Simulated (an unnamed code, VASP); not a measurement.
**Two plane-wave programs on NbTe6Mo2**

```
Nb Te Mo
1.0
     6.18045    0.00000    0.00000
    -3.09023    5.35243    0.00000
     0.00000    0.00000    7.74747
Nb Te Mo
1 6 2
Cartesian
  0.0000 0.0000 0.0000
  4.0946 0.0000 5.8960
  1.0429 1.8064 5.8960
  -2.0473 3.5460 5.8960
  2.0858 0.0000 1.8515
  -1.0429 1.8064 1.8515
  2.0473 3.5460 1.8515
  0.0000 3.5683 0.0000
  3.0902 1.7841 0.0000
```

Alike in both runs: task single point; functional PBE; k mesh 3 × 3 × 2; occupations gaussian, width 0.1 eV; collinear spin.

```csv
,VASP,unnamed code
version,VASP 6.6.1,unnamed code
potentials or method,"VASP PAW PBE potentials, release 64 (Nb_sv, Te, Mo_sv)","scalar-relativistic, plane waves, PAW"
plane-wave cutoff (eV),500,420
valence electrons in the cell,77,137
```

The unnamed code gave:

| Property | Result |
| --- | --- |
| gap on the k mesh at the Fermi level (eV) | none |
| pressure (GPa) | 0.0 |
| traceless stress, the component that is largest in VASP (GPa) | 0.08 |
| rms of the force components (eV/Å) | 0.001 |
| net moment per atom (μB) | 0.00 |

Q: What did VASP give for the same quantities?

A: gap on the k mesh at the Fermi level (eV): none; pressure (GPa): -0.1; traceless stress, the component that is largest in VASP (GPa): 0.12; rms of the force components (eV/Å): 0.004; net moment per atom (μB): 0.00.

Atom by atom the forces differ by 0.004 eV/Å (rms over components). A gap of «none» marks a metal or a gap that the smearing closes. The functional is the same, so the differences come from potentials, cutoffs and numerics. VASP's potentials hold 77 valence electrons a cell and the unnamed code's 137, so a difference there can come from the potentials and not from the codes. The unnamed code's warnings: seeded moment not kept.

The k mesh is coarse, so the values compare programs but aren't converged. Spin-orbit coupling is off throughout.

Time and hardware:

- unnamed code: 15 s of wall time on 1 thread of an Intel Xeon 6975P-C (Granite Rapids), started by `dft run input.yaml --threads 1 --pin off --max-ram 2560MiB --backend cpu --events-out ev --progress --plain --runs-dir out`.

Each time is that of a single run on a host shared with other jobs, which can slow it. A run may also have computed things that aren't shown. The unnamed code was a development build.
